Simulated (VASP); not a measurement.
Crystal: BaHgI4.

```
CELL_PARAMETERS angstrom
7.30772 0.00000 0.00000
-3.65386 6.32867 0.00000
0.00000 0.00000 5.25630
ATOMIC_POSITIONS crystal
Ba 0.00000 0.00000 0.00000
Hg 0.66667 0.33333 0.00000
I 0.26908 0.82808 0.00000
I 0.17192 0.44101 0.00000
I 0.55899 0.73092 0.00000
I 0.33333 0.66667 0.50000
```

The cell was generated, and may not be a known phase.

- Program: VASP 6.6.1
- Task: relaxation of cell and atoms
- Functional: PBE
- Potentials or basis: VASP PAW PBE potentials, release 64 (Ba_sv, Hg, I)
- Cutoff: 500 eV
- k mesh: 2 × 2 × 2
- Occupations: gaussian, width 0.15 eV
- Spin: no spin polarisation

At the start: pressure 24.3 GPa; volume 40.52 Å³/atom.

Problem. How do energy, volume and symmetry change on relaxing?

Solution. Over 9 steps the energy falls by 1853.5 meV/atom and the volume is 74.35 Å³/atom (+83.5 %); space group P-6 (No. 174, to 0.1 Å) before and after.

The path:
```tsv
step	energy change (eV)	largest force (eV/Å)	pressure (GPa)	volume (Å³)
1	0.0000	9.6437	24.34	243.09
2	-10.9242	0.2108	-0.34	527.13
3	-10.7767	0.9040	1.68	398.80
4	-10.9889	0.4454	-0.03	490.59
5	-11.0039	0.5326	0.14	474.50
6	-11.0526	0.2861	-0.12	479.77
7	-11.0631	0.1289	-0.28	483.58
8	-11.0841	0.1153	-0.24	474.04
9	-11.1212	0.0513	-0.05	446.12
```

Final structure:
```
Ba Hg I
1.0
     9.47937    0.00000    0.00000
    -4.73969    8.20938    0.00000
     0.00000    0.00000    5.73276
Ba Hg I
1 1 4
Cartesian
  0.0000 0.0000 0.0000
  4.7397 2.7365 0.0000
  -1.6377 7.1854 0.0000
  -0.6642 3.1984 0.0000
  2.3019 6.0350 0.0000
  0.0000 5.4729 2.8664
```

Caveat: the k points lie up to 0.55 Å⁻¹ apart in the final cell; the volume moved by over 15 % at a fixed basis, so the end points are rough; the relaxation stopped at a loose force limit of 0.08 eV/Å, so its end isn't a converged minimum.

The PBE cell relaxation behind this (6 atoms in its input) needed 6.6 min of wall time on one MPI rank of Intel Xeon 8481C. Command: `mpirun -np 1 vasp_std > vasp.out`. The host was shared with other jobs.
